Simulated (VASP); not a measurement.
# NiGe (Pnma) in VASP: single point with PBEsol

Aim: the single point of NiGe with PBEsol.

Program: VASP 6.6.1. These are calculated values, not measurements. Logs are shortened: lines on timing, memory, paths and dates and some standing lists are left out, and cuts for length are marked.

### 1 The cell of the first run

It takes space group Pnma (No. 62, orthorhombic). The conventional cell has a = 5.381 Å, b = 3.428 Å, c = 5.811 Å, α = 90.00°, β = 90.00°, γ = 90.00°. Ge (site symmetry m) has 6 Ni at 2.33 to 2.49 Å and 2 Ge at 2.82 Å within 3.1 Å. Ni (site symmetry m) has 6 Ge at 2.33 to 2.49 Å and 4 Ni at 2.78 to 2.80 Å within 3.1 Å.

### 2 Single point, PBEsol, collinear spin, ferrimagnetic start

File INCAR:

```
SYSTEM = NiGe
PREC = Accurate
ENCUT = 520
EDIFF = 1E-6
ISMEAR = -1
SIGMA = 0.05
LREAL = .False.
LASPH = .True.
NELM = 150
ALGO = Normal
ISIF = 2
LWAVE = .False.
LCHARG = .False.
ISPIN = 2
MAGMOM = 0 0 0 0 1 -0.5 1 -0.5
LORBIT = 11
LMAXMIX = 4
GGA = PS
NBANDS = 62
KPAR = 4
```

File KPOINTS:

```
Automatic mesh
0
Gamma
  5 8 5
  0 0 0
```

File POSCAR:

```
NiGe
1.0
    5.3810000000      0.0000000000      0.0000000000
    0.0000000000      3.4280000000      0.0000000000
    0.0000000000      0.0000000000      5.8110000000
Ge Ni
4 4
Direct
    0.3120000000      0.7500000000      0.9170000000
    0.6880000000      0.2500000000      0.0830000000
    0.1880000000      0.2500000000      0.4170000000
    0.8120000000      0.7500000000      0.5830000000
    0.4950000000      0.7500000000      0.3100000000
    0.5050000000      0.2500000000      0.6900000000
    0.0050000000      0.2500000000      0.8100000000
    0.9950000000      0.7500000000      0.1900000000
```

Potentials or basis: VASP PAW PBE potentials, release 64 (Ge_d, Ni).

The run is started by

```sh
cat potpaw_PBE.64/Ge_d/POTCAR potpaw_PBE.64/Ni/POTCAR > POTCAR
mpirun -np 4 vasp_std > vasp.out
```

OUTCAR:

```text
SYSTEM = NiGe
   PREC = Accurate
   ENCUT = 520
   EDIFF = 1E-6
   ISMEAR = -1
   LREAL = .False.
   LASPH = .True.
   NELM = 150
   ISIF = 2
   ISPIN = 2
   LORBIT = 11
   GGA = PS

 ion  position               nearest neighbor table
   1  0.312  0.750  0.917-   8 2.33   6 2.40   6 2.40   7 2.46   7 2.46   5 2.49   2 2.82   2 2.82

   2  0.688  0.250  0.083-   7 2.33   5 2.40   5 2.40   8 2.46   8 2.46   6 2.49   1 2.82   1 2.82

   3  0.188  0.250  0.417-   6 2.33   8 2.40   8 2.40   5 2.46   5 2.46   7 2.49   4 2.82   4 2.82

   4  0.812  0.750  0.583-   5 2.33   7 2.40   7 2.40   6 2.46   6 2.46   8 2.49   3 2.82   3 2.82

   5  0.495  0.750  0.310-   4 2.33   2 2.40   2 2.40   3 2.46   3 2.46   1 2.49   8 2.78   8 2.78
                             6 2.80   6 2.80
   6  0.505  0.250  0.690-   3 2.33   1 2.40   1 2.40   4 2.46   4 2.46   2 2.49   7 2.78   7 2.78
                             5 2.80   5 2.80
   7  0.005  0.250  0.810-   2 2.33   4 2.40   4 2.40   1 2.46   1 2.46   3 2.49   6 2.78   6 2.78
                             8 2.80   8 2.80
   8  0.995  0.750  0.190-   1 2.33   3 2.40   3 2.40   2 2.46   2 2.46   4 2.49   5 2.78   5 2.78
                             7 2.80   7 2.80

  LATTYP: Found a simple orthorhombic cell.
 ALAT       =     3.4280000000
 B/A-ratio  =     1.5697199533
 C/A-ratio  =     1.6951575263

  Lattice vectors:

 A1 = (   0.0000000000,  -3.4280000000,   0.0000000000)
 A2 = (   5.3810000000,   0.0000000000,   0.0000000000)
 A3 = (   0.0000000000,   0.0000000000,   5.8110000000)

Analysis of symmetry for initial positions (statically):
=====================================================================
 Subroutine PRICEL returns:
 Original cell was already a primitive cell.

 Routine SETGRP: Setting up the symmetry group for a
 simple orthorhombic supercell.

 Subroutine GETGRP returns: Found  8 space group operations
 (whereof  2 operations were pure point group operations)
 out of a pool of  8 trial point group operations.

The static configuration has the point symmetry S_2 .
 The point group associated with its full space group is D_2h.

Analysis of symmetry for dynamics (positions and initial velocities):
=====================================================================
 Subroutine PRICEL returns:
 Original cell was already a primitive cell.

 Routine SETGRP: Setting up the symmetry group for a
 simple orthorhombic supercell.

 Subroutine GETGRP returns: Found  8 space group operations
 (whereof  2 operations were pure point group operations)
 out of a pool of  8 trial point group operations.

The dynamic configuration has the point symmetry S_2 .
 The point group associated with its full space group is D_2h.

Analysis of structural, dynamic, and magnetic symmetry:
=====================================================================
 Subroutine PRICEL returns:
 Original cell was already a primitive cell.

 Routine SETGRP: Setting up the symmetry group for a
 simple orthorhombic supercell.

 Subroutine GETGRP returns: Found  4 space group operations
 (whereof  1 operations were pure point group operations)
 out of a pool of  8 trial point group operations.

The overall configuration has the point symmetry C_1 .
 The point group associated with its full space group is C_2v.

 Subroutine INISYM returns: Found  4 space group operations
 (whereof  1 operations are pure point group operations),
 and found     1 'primitive' translations

----------------------------------------------------------------------------------------

                                     Primitive cell

  volume of cell :     107.1901

  direct lattice vectors                    reciprocal lattice vectors
     5.381000000  0.000000000  0.000000000     0.185839063  0.000000000  0.000000000
     0.000000000  3.428000000  0.000000000     0.000000000  0.291715286  0.000000000
     0.000000000  0.000000000  5.811000000     0.000000000  0.000000000  0.172087420

  length of vectors
     5.381000000  3.428000000  5.811000000     0.185839063  0.291715286  0.172087420

  position of ions in fractional coordinates (direct lattice)
     0.312000000  0.750000000  0.917000000
     0.688000000  0.250000000  0.083000000
[... 75 lines left out ...]
   dimension x,y,z NGXF=    80 NGYF=   56 NGZF=   96
   ions per type =               4   4
   NGX,Y,Z   is equivalent  to a cutoff of  12.36, 13.58, 13.73 a.u.
   NGXF,Y,Z  is equivalent  to a cutoff of  24.72, 27.16, 27.46 a.u.
 SYSTEM =  NiGe
   PREC   = accura    normal or accurate (medium, high low for compatibility)
   ISTART =      0    job   : 0-new  1-cont  2-samecut
   ICHARG =      2    charge: 1-file 2-atom 10-const
   ISPIN  =      2    spin polarized calculation?
   LNONCOLLINEAR =      F non collinear calculations
   LSORBIT =      F    spin-orbit coupling
   LASPH  =      T    aspherical Exc in radial PAW
   ENCUT  =  520.0 eV  38.22 Ry    6.18 a.u.  10.01  6.37 10.80*2*pi/ulx,y,z
   NELM   =    150;   NELMIN=  2; NELMDL= -5     # of ELM steps
   EDIFF  = 0.1E-05   stopping-criterion for ELM
   LREAL  =      F    real-space projection
   EDIFFG = 0.1E-04   stopping-criterion for IOM
   NSW    =      0    number of steps for IOM
   IBRION =     -1    ionic relax: 0-MD 1-quasi-New 2-CG
   NFREE  =      0    steps in history (QN), initial steepest desc. (CG)
   ISIF   =      2    stress and relaxation
   ISYM   =      2    0-nonsym 1-usesym 2-fastsym
   POTIM  = 0.5000    time-step for ionic-motion
   TEBEG  =    0.0;   TEEND  =   0.0 temperature during run
   PSTRESS=    0.0 pullay stress
   NELECT =      96.0000    total number of electrons
   NUPDOWN=      -1.0000    fix difference up-down
   EMIN   =  10.00;   EMAX   =-10.00  energy-range for DOS
   EFERMI =   0.00;   METHOD = LEGACY
   ISMEAR =    -1;   SIGMA  =   0.05  broadening in eV -4-tet -1-fermi 0-gaus
   EFERMI_NEDOS =   21; number of points for ismear=-14 and -15
   IALGO  =     38    algorithm
   IMIX   =      4    mixing-type and parameters
     AMIX     =   0.40;   BMIX     =  1.00
     AMIX_MAG =   1.60;   BMIX_MAG =  1.00
  volume/ion in A,a.u.               =      13.40        90.42
  Fermi-wavevector in a.u.,A,eV,Ry     =   1.578024  2.982033 33.880692  2.490161
  Thomas-Fermi vector in A             =   2.678618
   LORBIT       =     11    0 simple, 1 ext, 2 COOP (PROOUT), +10 PAW based schemes
   GGA     = PS    functional components
   LHFCALC =     F    Hartree Fock is set to
   AEXX    =    0.0000 exact exchange contribution
   IVDW    =     0    specifies the selected vdW correction
   LEPSILON=     F    determine dielectric tensor
   LRPA    =     F    only Hartree local field effects (RPA)
 spin polarized calculation
  energy-cutoff  :      520.00
  volume of cell :      107.19
 maximum number of plane-waves:      2907
   NGX = 21   NGY = 13   NGZ = 21

 number of electron      96.0000018 magnetization      -0.0030471

 number of electron      96.0000018 magnetization       0.0000279

 Free energy of the ion-electron system (eV)
  ---------------------------------------------------
  ext. energy  EPLUGINS =         0.00000000
  ---------------------------------------------------
  free energy    TOTEN  =       -47.24641214 eV

  energy without entropy =      -47.22393374  energy(sigma->0) =      -47.23517294

 E-fermi :   8.8036     XC(G=0): -12.6996

 val. band max:        8.8005788887   @ k =   0.4000   0.0000   0.2000
 cond. band min:       8.8225115189   @ k =   0.4000   0.1250   0.2000
 fundamental gap:      0.0219326303
 Fermi energy:         8.8036254198

 spin component 1

 k-point     1 :       0.0000    0.0000    0.0000
  band No.  band energies     occupation
      1     -15.8423      1.00000
      2     -15.8309      1.00000
      3     -15.8188      1.00000
      4     -15.8182      1.00000
      5     -15.7950      1.00000
      6     -15.7793      1.00000
[... 1501 lines left out ...]
     59      16.2824      0.00000
     60      16.4797      0.00000

 [... further k-points ...]

 spin component 2

 k-point     1 :       0.0000    0.0000    0.0000
  band No.  band energies     occupation
      1     -15.8423      1.00000
      2     -15.8309      1.00000
      3     -15.8188      1.00000
      4     -15.8182      1.00000
      5     -15.7950      1.00000
      6     -15.7793      1.00000
[... 1501 lines left out ...]
     59      16.2824      0.00000
     60      16.4797      0.00000

 [... further k-points ...]

 [bands above 60 left out]

------------------------ aborting loop because EDIFF is reached ----------------------------------------

  FORCE on cell =-STRESS in cart. coord.  units (eV):
  Direction    XX          YY          ZZ          XY          YZ          ZX
  --------------------------------------------------------------------------------------
  -------------------------------------------------------------------------------------
  Total       -2.6370345     -1.6478421     -1.7265125      0.0000000      0.0000000      0.0000000
  in kB      -39.4159247    -24.6304024    -25.8062934      0.0000000      0.0000000      0.0000000
  external PRESSURE =     -29.9508735 kB  Pullay stress =       0.0000000 kB

 VOLUME and BASIS-vectors are now :
 -----------------------------------------------------------------------------
  energy-cutoff  :      520.00
  volume of cell :      107.19
      direct lattice vectors                 reciprocal lattice vectors
     5.381000000  0.000000000  0.000000000     0.185839063  0.000000000  0.000000000
     0.000000000  3.428000000  0.000000000     0.000000000  0.291715286  0.000000000
     0.000000000  0.000000000  5.811000000     0.000000000  0.000000000  0.172087420

 POSITION                                       TOTAL-FORCE (eV/Angst)
 -----------------------------------------------------------------------------------
      1.67887      2.57100      5.32869        -0.114155     -0.000000     -0.143916
      3.70213      0.85700      0.48231         0.114071      0.000000      0.143927
      1.01163      0.85700      2.42319         0.114155      0.000000     -0.143916
      4.36937      2.57100      3.38781        -0.114071     -0.000000      0.143927
      2.66359      2.57100      1.80141        -0.057708     -0.000000      0.001682
      2.71741      0.85700      4.00959         0.057678      0.000000     -0.001692
      0.02691      0.85700      4.70691         0.057708     -0.000000      0.001682
      5.35409      2.57100      1.10409        -0.057678     -0.000000     -0.001692
 -----------------------------------------------------------------------------------
    total drift:                               -0.000000      0.000000      0.000161

  FREE ENERGIE OF THE ION-ELECTRON SYSTEM (eV)
  ---------------------------------------------------
  free  energy   TOTEN  =       -47.2464121376 eV

  energy  without entropy=      -47.2239337352  energy(sigma->0) =      -47.23517294

 total charge

# of ion       s       p       d       tot
------------------------------------------
    1        1.138   1.191  10.086  12.414
    2        1.138   1.191  10.086  12.414
    3        1.138   1.191  10.086  12.414
    4        1.138   1.191  10.086  12.414
    5        0.458   0.534   8.449   9.440
    6        0.458   0.534   8.449   9.440
    7        0.458   0.534   8.449   9.440
    8        0.458   0.534   8.449   9.440
--------------------------------------------------
tot          6.382   6.897  74.139  87.418

 magnetization (x)

# of ion       s       p       d       tot
------------------------------------------
    1        0.000   0.000  -0.000   0.000
    2        0.000   0.000  -0.000  -0.000
    3        0.000   0.000  -0.000   0.000
    4        0.000   0.000  -0.000  -0.000
    5        0.000   0.000   0.000   0.000
    6       -0.000  -0.000  -0.000  -0.000
    7        0.000   0.000   0.000   0.000
    8       -0.000  -0.000  -0.000  -0.000
--------------------------------------------------
tot          0.000   0.000   0.000   0.000
```

Run time: 5.2 min. Hardware: 4 MPI ranks of AMD EPYC 9755, shared host; peak memory 0.51 GiB.

What came out:

```yaml
Free_energy: -47.2464 eV
Pressure: -3.0 GPa
Largest_force: 0.184 eV/Å
Band_gap_on_the_k_mesh: zero (filled and empty bands overlap)
Net_moment: 0.00 μB per cell
Valence_electrons_inside_the_program's_atomic_spheres: Ge 12.41; Ni 9.44
```

Forces in eV/Å, atoms in the order of the input:
```
Ge  -0.114  0.000 -0.144
Ge   0.114  0.000  0.144
Ge   0.114  0.000 -0.144
Ge  -0.114  0.000  0.144
Ni  -0.058  0.000  0.002
Ni   0.058  0.000 -0.002
Ni   0.058  0.000  0.002
Ni  -0.058  0.000 -0.002
```

Levels at points of the mesh, in eV from the Fermi level:
Spin up:
| k point | band 46 | band 47 | band 48 | band 49 | band 50 | band 51 |
| --- | --- | --- | --- | --- | --- | --- |
| (0.00, 0.00, 0.00) | -1.13 | -0.93 | -0.76 | 0.57 | 0.71 | 3.99 |
| (0.00, 0.50, 0.00) | -1.59 | -1.26 | -1.26 | -0.58 | -0.58 | 1.93 |
Spin down:
```csv
k point,band 46,band 47,band 48,band 49,band 50,band 51
"(0.00, 0.00, 0.00)",-1.13,-0.93,-0.76,0.57,0.71,3.99
"(0.00, 0.50, 0.00)",-1.59,-1.26,-1.26,-0.58,-0.58,1.93
```

Caveat: the moments typed at the start vanished in this run; the PAW data sets were made with another functional, which shifts forces and pressure a little.

The gap in the log of VASP goes by the Fermi energy; the results here count the filled bands.